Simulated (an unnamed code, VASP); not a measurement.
# Two plane-wave programs on CdH2O2

```xyz
5
Lattice="-1.6759 1.6759 4.3972 1.6759 -1.6759 4.3972 1.6759 1.6759 -4.3972" Properties=species:S:1:pos:R:3 pbc="T T T"
Cd    0.0000    0.0000    0.0000
H     1.6759    0.0000    2.1986
H     0.0000    1.6759    2.1986
O     0.0000    0.0000    5.5054
O     0.0000    0.0000    3.2891
```

Alike in both runs: task relaxation of cell and atoms; functional PBE; k mesh 8 × 8 × 8; occupations gaussian, width 0.1 eV; no spin polarisation.

|  | VASP | unnamed code |
| --- | --- | --- |
| version | VASP 6.6.1 | unnamed code |
| potentials or method | VASP PAW PBE potentials, release 64 (Cd, H, O), cutoff 600 eV | scalar-relativistic, plane waves, PAW |
| valence electrons in the cell | 26 | 34 |

```csv
,VASP,unnamed code,unnamed code less VASP
"gap on the k mesh at the Fermi level, each at its own relaxed structure (eV)",none,none,-
relaxed volume (Å³/atom),7.46,7.39,-0.061
relaxed cell length with the largest relative difference (Å),5.090,5.080,-0.0107
```

A gap of «none» marks a metal or a gap that the smearing closes. VASP's potentials hold 26 valence electrons a cell and the unnamed code's 34, so a difference there can come from the potentials and not from the codes.

Noted on VASP's run: the volume moved by over 15 %.

Time and hardware:

|  | VASP | unnamed code |
| --- | --- | --- |
| wall time | not given | 32 s |
| run on | 1 core | 1 thread |
| processor | AMD EPYC 7R13 (Zen 3) | Arm Neoverse V1 |
| launch command | `mpirun -np 1 vasp_std > vasp.out` | `dft run input.yaml --threads 1 --pin off --max-ram 2560MiB --backend cpu --events-out ev --progress --plain --runs-dir out` |

Each run was timed once on a shared host, so it is rough. The unnamed code's time covers its whole relaxation, of 9 steps. The unnamed code was a development build. These times show the scale of the cost.
